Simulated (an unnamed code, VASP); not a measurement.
**One calculation of CaO, two programs**

```xyz
10
Lattice="3.3830 0.0000 0.0000 -1.6915 2.9298 0.0000 0.0000 0.0000 14.2315" Properties=species:S:1:pos:R:3 pbc="T T T"
Ca    0.0000    0.0000    0.0000
Ca    0.0000    1.9532    2.8031
Ca    1.6915    0.9766    5.6604
Ca    0.0000    1.9532    8.5712
Ca    1.6915    0.9766   11.4285
O     1.6915    0.9766    1.4015
O     0.0000    0.0000    4.2016
O     0.0000    0.0000    7.1158
O     0.0000    0.0000   10.0299
O     0.0000    1.9532   12.8300
```

Alike in both runs: functional PBE; k mesh 9 × 9 × 3; occupations gaussian, width 0.02 eV; no spin polarisation.

The unnamed code relaxed the structure, and its values are those at the end. VASP's run is a single point on that final structure, the one shown.

|  | VASP | unnamed code |
| --- | --- | --- |
| version | VASP 6.6.1 | unnamed code |
| potentials or method | VASP PAW PBE potentials, release 64 (Ca_sv, O) | scalar-relativistic, plane waves, PAW |
| plane-wave cutoff (eV) | 520 | 420 |
| valence electrons in the cell | 80 | 80 |

The unnamed code gave:

```
gap on the k mesh at the Fermi level (eV) : 3.47
least direct gap on the mesh (eV)         : 3.79
pressure (GPa)                            : 0.0
```

**Question.** What did VASP give for the same quantities?

**Answer.** gap on the k mesh at the Fermi level (eV): 3.46; least direct gap on the mesh (eV): 3.77; pressure (GPa): 0.6.

The functional is the same, so the differences come from potentials, cutoffs and numerics.

Time and hardware:

- unnamed code: 116 s of wall time on 1 thread of an Arm Neoverse V1, started by `dft run input.yaml --threads 1 --pin off --max-ram 2560MiB --backend cpu --events-out ev --progress --plain --runs-dir out`.

Each run was timed once on a shared host, so it is rough. The unnamed code's time covers its whole relaxation, of 8 steps. The unnamed code was a development build.
